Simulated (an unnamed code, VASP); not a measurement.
Two plane-wave programs on In2BiN2

Contents of INCAR:

```
SYSTEM = In2BiN2
  PREC = Accurate
  ENCUT = 600
  EDIFF = 1E-6
  ISMEAR = 0
  SIGMA = 0.1
  LREAL = .FALSE.
  LASPH = .TRUE.
  NELM = 100
  ALGO = Normal
  ISIF = 3
  LWAVE = .FALSE.
  LCHARG = .FALSE.
  GGA = PE
  IBRION = 2
  NSW = 90
  EDIFFG = -0.04
```

Contents of KPOINTS:

```
regular mesh
0
G
  6 6 6
  0 0 0
```

Contents of POSCAR:

```
In2BiN2
1.0
   -2.0575674837      2.0575674837      5.3985681504
    2.0575674837     -2.0575674837      5.3985681504
    2.0575674837      2.0575674837     -5.3985681504
In Bi N
2 1 2
Direct
    0.2500000000      0.7500000000      0.5000000000
    0.7500000000      0.2500000000      0.5000000000
    0.0000000000      0.0000000000      0.0000000000
    0.6260000000      0.6260000000      0.0000000000
    0.3740000000      0.3740000000      0.0000000000
```

Input for the unnamed code:

```yaml
crystal:
  lattice:
    - [-2.0575674837, 2.0575674837, 5.3985681504]
    - [2.0575674837, -2.0575674837, 5.3985681504]
    - [2.0575674837, 2.0575674837, -5.3985681504]
  atoms:
    - { symbol: In, position: [0.25, 0.75, 0.5] }
    - { symbol: In, position: [0.75, 0.25, 0.5] }
    - { symbol: Bi, position: [0.0, 0.0, 0.0] }
    - { symbol: "N", position: [0.626, 0.626, 0.0] }
    - { symbol: "N", position: [0.374, 0.374, 0.0] }
basis:
  ecutwfc: 420
kpoints:
  mp_grid: { grid: [6, 6, 6] }
hamiltonian:
  xc: pbe
scf:
  occupations: { method: gaussian, width: 0.1 }
  lower_state_search: "off"
output:
  forces: true
  stress: true
  eigenvalues: true
relax:
  adjacent_minimum: "off"
  f_tol: 0.04
  max_steps: 70
  cell: { stress_tol: 0.4 }
```

Alike in both runs: task relaxation of cell and atoms; functional PBE; k mesh 6 × 6 × 6; occupations gaussian, width 0.1 eV; no spin polarisation.

|  | VASP | unnamed code |
| --- | --- | --- |
| version | VASP 6.6.1 | unnamed code |
| potentials or method | VASP PAW PBE potentials, release 64 (In_d, Bi_d, N), cutoff 600 eV | scalar-relativistic, plane waves, PAW |
| valence electrons in the cell | 51 | 51 |

VASP gave:

```
gap on the k mesh at the Fermi level, each at its own relaxed structure (eV) : none
relaxed volume (Å³/atom)                                                     : 23.49
relaxed length of the cell vector where the two differ most in proportion (Å)              : 6.838
```

**Question.** Which values does the unnamed code return?

**Answer.** gap on the k mesh at the Fermi level, each at its own relaxed structure (eV): none; relaxed volume (Å³/atom): 23.31; relaxed length of the cell vector where the two differ most in proportion (Å): 6.765.

A gap of «none» marks a metal or a gap that the smearing closes.

Spin-orbit coupling is off throughout. Noted on VASP's run: the volume moved by over 15 %.

Cost of the runs:

|  | unnamed code | VASP |
| --- | --- | --- |
| wall time | 106 s | not given |
| run on | 1 thread | 1 core |
| processor | Arm Neoverse V2 | Intel Xeon 6975P-C (Granite Rapids) |
| launch command | `dft run input.yaml --threads 1 --pin off --max-ram 2560MiB --backend cpu --events-out ev --progress --plain --runs-dir out` | `mpirun -np 1 vasp_std > vasp.out` |

Each time is that of a single run on a shared host, so it is rough. The unnamed code's time covers its whole relaxation, of 16 steps. The unnamed code was a development build. These times show the scale of the cost.
